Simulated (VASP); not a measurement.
# CoO (Fm-3m) in VASP: single point with PBE

Aim: the single point of CoO with PBE.

Program: VASP 6.6.1. These are calculated values, not measurements. Logs are shortened: lines on timing, memory, paths and dates and some standing lists are left out, and cuts for length are marked.

**1. The cell of the first run**

Symmetry: Fm-3m, No. 225, cubic system. The conventional cell has a = 4.411 Å, b = 4.411 Å, c = 4.411 Å, α = 90.00°, β = 90.00°, γ = 90.00°. Within 2.9 Å of Co (site symmetry m-3m) lie 6 O at 2.21 Å. Within 2.9 Å of O (site symmetry m-3m) lie 6 Co at 2.21 Å.

**2. Single point, PBE**

The input, INCAR:

```
SYSTEM = CoO
PREC = Accurate ; ENCUT = 600
EDIFF = 1E-6 ; ISMEAR = -1
SIGMA = 0.1 ; LREAL = .FALSE.
LASPH = .TRUE. ; NELM = 120
ALGO = Normal ; ISIF = 2
LWAVE = .FALSE. ; LCHARG = .TRUE.
GGA = PE ; LELF = .TRUE.
LVHAR = .TRUE. ; NBANDS = 23
GGA_COMPAT = .FALSE.
```

The input, KPOINTS:

```
regular mesh
0
G
  7 7 7
  0 0 0
```

The input, POSCAR:

```
CoO
1.0
    4.4112158200      2.2056079100      2.2056079100
    2.2056079100      4.4112158200      2.2056079100
    2.2056079100      2.2056079100      4.4112158200
Co O
2 2
Direct
    0.0000000000      0.0000000000      0.0000000000
    0.5000000000      0.5000000000      0.5000000000
    0.2500000000      0.2500000000      0.2500000000
    0.7500000000      0.7500000000      0.7500000000
```

Potentials or basis: VASP PAW PBE potentials, release 64 (Co, O).

Command:

```sh
$ cat potpaw_PBE.64/Co/POTCAR potpaw_PBE.64/O/POTCAR > POTCAR
$ mpirun -np 1 vasp_std > vasp.out
```

OUTCAR:

```text
SYSTEM = CoO
   PREC = Accurate
   ENCUT = 600
   EDIFF = 1E-6
   ISMEAR = -1
   LREAL = .FALSE.
   LASPH = .TRUE.
   NELM = 120
   ISIF = 2
   GGA = PE

 ion  position               nearest neighbor table
   1  0.000  0.000  0.000-   4 2.21   4 2.21   4 2.21   3 2.21   3 2.21   3 2.21   2 3.12   2 3.12
                             2 3.12   2 3.12   2 3.12   2 3.12
   2  0.500  0.500  0.500-   3 2.21   3 2.21   3 2.21   4 2.21   4 2.21   4 2.21   1 3.12   1 3.12
                             1 3.12   1 3.12   1 3.12   1 3.12
   3  0.250  0.250  0.250-   1 2.21   1 2.21   1 2.21   2 2.21   2 2.21   2 2.21
   4  0.750  0.750  0.750-   2 2.21   2 2.21   2 2.21   1 2.21   1 2.21   1 2.21

  LATTYP: Found a trigonal (rhomboedric) cell.
 ALAT       =     5.4026139521
 COS(alpha) =     0.8333333333

  Lattice vectors:

 A1 = (   4.4112158200,   2.2056079100,   2.2056079100)
 A2 = (   2.2056079100,   4.4112158200,   2.2056079100)
 A3 = (   2.2056079100,   2.2056079100,   4.4112158200)

Analysis of symmetry for initial positions (statically):
=====================================================================
 Subroutine PRICEL returns following result:

  LATTYP: Found a face centered cubic cell.
 ALAT       =     4.4112158200

  Lattice vectors:

 A1 = (   0.0000000000,  -2.2056079100,   2.2056079100)
 A2 = (  -2.2056079100,  -0.0000000000,   2.2056079100)
 A3 = (  -2.2056079100,  -2.2056079100,   0.0000000000)

   2 primitive cells build up your supercell.

 Routine SETGRP: Setting up the symmetry group for a
 trigonal (rhombohedral) supercell.

 Subroutine GETGRP returns: Found 12 space group operations
 (whereof 12 operations were pure point group operations)
 out of a pool of 12 trial point group operations.

The static configuration has the point symmetry D_3d.

Analysis of symmetry for dynamics (positions and initial velocities):
=====================================================================
 Subroutine PRICEL returns following result:

  LATTYP: Found a face centered cubic cell.
 ALAT       =     4.4112158200

  Lattice vectors:

 A1 = (   0.0000000000,  -2.2056079100,   2.2056079100)
 A2 = (  -2.2056079100,  -0.0000000000,   2.2056079100)
 A3 = (  -2.2056079100,  -2.2056079100,   0.0000000000)

   2 primitive cells build up your supercell.

 Routine SETGRP: Setting up the symmetry group for a
 trigonal (rhombohedral) supercell.

 Subroutine GETGRP returns: Found 12 space group operations
 (whereof 12 operations were pure point group operations)
 out of a pool of 12 trial point group operations.

The dynamic configuration has the point symmetry D_3d.

 Subroutine INISYM returns: Found 12 space group operations
 (whereof 12 operations are pure point group operations),
 and found     2 'primitive' translations

----------------------------------------------------------------------------------------

                                     Primitive cell

  volume of cell :      21.4593

  direct lattice vectors                    reciprocal lattice vectors
     0.000000000 -2.205607910  2.205607910     0.226694871 -0.226694871  0.226694871
    -2.205607910 -0.000000000  2.205607910    -0.226694871  0.226694871  0.226694871
    -2.205607910 -2.205607910  0.000000000    -0.226694871 -0.226694871 -0.226694871

  length of vectors
     3.119200620  3.119200620  3.119200620     0.392647034  0.392647034  0.392647034

  position of ions in fractional coordinates (direct lattice)
     0.000000000  0.000000000  0.000000000
     0.500000000  0.500000000  0.500000000

  ion indices of the primitive-cell ions
   primitive index   ion index
                 1           1
                 2           3

----------------------------------------------------------------------------------------

 KPOINTS: regular mesh

Automatic generation of k-mesh.
 Grid dimensions read from file:
 generate k-points for:    7    7    7

 Generating k-lattice:

  Cartesian coordinates                     Fractional coordinates (reciprocal lattice)
     0.048577472 -0.016192491 -0.016192491     0.142857143 -0.000000000 -0.000000000
    -0.016192491  0.048577472 -0.016192491    -0.000000000  0.142857143 -0.000000000
    -0.016192491 -0.016192491  0.048577472    -0.000000000 -0.000000000  0.142857143

  Length of vectors
     0.053704416  0.053704416  0.053704416

  Shift w.r.t. Gamma in fractional coordinates (k-lattice)
     0.000000000  0.000000000  0.000000000

 Subroutine IBZKPT returns following result:
 ===========================================

 Found     44 irreducible k-points:

 Following reciprocal coordinates:
            Coordinates               Weight
  0.000000  0.000000  0.000000      1.000000
  0.142857  0.000000  0.000000      6.000000
  0.285714  0.000000  0.000000      6.000000
  0.428571  0.000000  0.000000      6.000000
  0.142857  0.142857  0.000000      6.000000
  0.285714  0.142857  0.000000     12.000000
[... 16 lines left out ...]
  0.285714  0.285714  0.142857      6.000000
  0.428571  0.285714  0.142857     12.000000
 [... further k-points ...]
   k-points           NKPTS =     44   k-points in BZ     NKDIM =     44   number of bands    NBANDS=     23
   number of dos      NEDOS =    301   number of ions     NIONS =      4
   total plane-waves  NPLWV = 110592
   dimension x,y,z NGX =    48 NGY =   48 NGZ =   48
   dimension x,y,z NGXF=    96 NGYF=   96 NGZF=   96
   ions per type =               2   2
   NGX,Y,Z   is equivalent  to a cutoff of  14.77, 14.77, 14.77 a.u.
   NGXF,Y,Z  is equivalent  to a cutoff of  29.54, 29.54, 29.54 a.u.
 SYSTEM =  CoO
   PREC   = accura    normal or accurate (medium, high low for compatibility)
   ISTART =      0    job   : 0-new  1-cont  2-samecut
   ICHARG =      2    charge: 1-file 2-atom 10-const
   ISPIN  =      1    spin polarized calculation?
   LNONCOLLINEAR =      F non collinear calculations
   LSORBIT =      F    spin-orbit coupling
   LASPH  =      T    aspherical Exc in radial PAW
   ENCUT  =  600.0 eV  44.10 Ry    6.64 a.u.  10.79 10.79 10.79*2*pi/ulx,y,z
   NELM   =    120;   NELMIN=  2; NELMDL= -5     # of ELM steps
   EDIFF  = 0.1E-05   stopping-criterion for ELM
   LREAL  =      F    real-space projection
   EDIFFG = 0.1E-04   stopping-criterion for IOM
   NSW    =      0    number of steps for IOM
   IBRION =     -1    ionic relax: 0-MD 1-quasi-New 2-CG
   NFREE  =      0    steps in history (QN), initial steepest desc. (CG)
   ISIF   =      2    stress and relaxation
   ISYM   =      2    0-nonsym 1-usesym 2-fastsym
   POTIM  = 0.5000    time-step for ionic-motion
   TEBEG  =    0.0;   TEEND  =   0.0 temperature during run
   PSTRESS=    0.0 pullay stress
   NELECT =      30.0000    total number of electrons
   NUPDOWN=      -1.0000    fix difference up-down
   EMIN   =  10.00;   EMAX   =-10.00  energy-range for DOS
   EFERMI =   0.00;   METHOD = LEGACY
   ISMEAR =    -1;   SIGMA  =   0.10  broadening in eV -4-tet -1-fermi 0-gaus
   EFERMI_NEDOS =   21; number of points for ismear=-14 and -15
   IALGO  =     38    algorithm
   IMIX   =      4    mixing-type and parameters
     AMIX     =   0.40;   BMIX     =  1.00
     AMIX_MAG =   1.60;   BMIX_MAG =  1.00
  volume/ion in A,a.u.               =      10.73        72.41
  Fermi-wavevector in a.u.,A,eV,Ry     =   1.452893  2.745570 28.720509  2.110898
  Thomas-Fermi vector in A             =   2.570222
   LORBIT       =      0    0 simple, 1 ext, 2 COOP (PROOUT), +10 PAW based schemes
   GGA     = PE    functional components
   LHFCALC =     F    Hartree Fock is set to
   AEXX    =    0.0000 exact exchange contribution
   IVDW    =     0    specifies the selected vdW correction
   LEPSILON=     F    determine dielectric tensor
   LRPA    =     F    only Hartree local field effects (RPA)
 non-spin polarized calculation
  energy-cutoff  :      600.00
  volume of cell :       42.92
 maximum number of plane-waves:      1447
 NGX is ok and might be reduce to    48
   NGX = 21   NGY = 21   NGZ = 21

 number of electron      29.9999996 magnetization

 Free energy of the ion-electron system (eV)
  ---------------------------------------------------
  ext. energy  EPLUGINS =         0.00000000
  ---------------------------------------------------
  free energy    TOTEN  =       -24.64545769 eV

  energy without entropy =      -24.33414596  energy(sigma->0) =      -24.48980182

 E-fermi :   6.2958     XC(G=0): -11.8297

 val. band max:        6.2949482878   @ k =  -0.4286   0.2857   0.2857
 cond. band min:       6.3165537390   @ k =  -0.1429   0.4286   0.1429
 fundamental gap:      0.0216054512
 Fermi energy:         6.2958300540

 k-point     1 :       0.0000    0.0000    0.0000
  band No.  band energies     occupation
      1     -13.1178      2.00000
      2     -12.1888      2.00000
      3      -0.6908      2.00000
      4       1.6655      2.00000
      5       1.6655      2.00000
      6       3.4284      2.00000
[... 15 lines left out ...]
     22      19.5951      0.00000
     23      19.5952      0.00000

 k-point     2 :       0.1429    0.0000    0.0000
  band No.  band energies     occupation
      1     -12.9727      2.00000
      2     -12.1644      2.00000
      3      -0.3978      2.00000
      4       1.5203      2.00000
      5       1.7009      2.00000
      6       2.2424      2.00000
[... 15 lines left out ...]
     22      18.1668      0.00000
     23      19.9472      0.00000

 k-point     3 :       0.2857    0.0000    0.0000
  band No.  band energies     occupation
      1     -12.6221      2.00000
      2     -12.1113      2.00000
      3       0.2815      2.00000
      4       0.8187      2.00000
      5       1.0698      2.00000
      6       1.7813      2.00000
[... 15 lines left out ...]
     22      16.2090      0.00000
     23      18.1132      0.00000
[... 495 lines left out ...]
 k-point    23 :       0.2857    0.2857    0.1429
  band No.  band energies     occupation
      1     -12.8748      2.00000
      2     -12.2813      2.00000
      3      -0.1016      2.00000
      4       1.6538      2.00000
      5       1.7909      2.00000
      6       1.9478      2.00000
[... 15 lines left out ...]
     22      18.6136      0.00000
     23      19.5518      0.00000

 k-point    24 :       0.4286    0.2857    0.1429
  band No.  band energies     occupation
      1     -12.6221      2.00000
      2     -12.2381      2.00000
      3       0.1885      2.00000
      4       0.8191      2.00000
      5       1.6583      2.00000
      6       1.8435      2.00000
[... 15 lines left out ...]
     22      17.1175      0.00000
     23      18.1130      0.00000

 [... further k-points ...]
[... 5 lines left out ...]
  --------------------------------------------------------------------------------------
  -------------------------------------------------------------------------------------
  Total       -7.6851834     -7.6851834     -7.6851834      0.0001542      0.0001542      0.0001542
  in kB     -286.8929616   -286.8929616   -286.8929616      0.0057574      0.0057574      0.0057574
  external PRESSURE =    -286.8929616 kB  Pullay stress =       0.0000000 kB

 VOLUME and BASIS-vectors are now :
 -----------------------------------------------------------------------------
  energy-cutoff  :      600.00
  volume of cell :       42.92
      direct lattice vectors                 reciprocal lattice vectors
     4.411215820  2.205607910  2.205607910     0.340042306 -0.113347435 -0.113347435
     2.205607910  4.411215820  2.205607910    -0.113347435  0.340042306 -0.113347435
     2.205607910  2.205607910  4.411215820    -0.113347435 -0.113347435  0.340042306

 POSITION                                       TOTAL-FORCE (eV/Angst)
 -----------------------------------------------------------------------------------
      0.00000      0.00000      0.00000         0.000000      0.000000     -0.000000
      4.41122      4.41122      4.41122        -0.000000      0.000000      0.000000
      2.20561      2.20561      2.20561        -0.000000     -0.000000      0.000000
      6.61682      6.61682      6.61682        -0.000000     -0.000000     -0.000000
 -----------------------------------------------------------------------------------
    total drift:                                0.000000     -0.000000     -0.000000

  FREE ENERGIE OF THE ION-ELECTRON SYSTEM (eV)
  ---------------------------------------------------
  free  energy   TOTEN  =       -24.6454576892 eV

  energy  without entropy=      -24.3341459582  energy(sigma->0) =      -24.48980182
```

Wall time 6.9 min (1 thread of AMD EPYC 7R43 (Zen 3), shared host); peak memory 0.29 GiB.

What came out:

```yaml
Free_energy: -24.6455 eV
Pressure: -28.7 GPa
Band_gap_on_the_k_mesh: zero (bands 15 and 16 overlap by 0.50 eV)
```

Caveat: the cell stands under tension; the run has no spin polarisation; semilocal functionals often make such compounds metallic where correlation or magnetic order opens a gap, which also shifts bond lengths.

The gap in the log of VASP goes by the Fermi energy; the results here count the filled bands.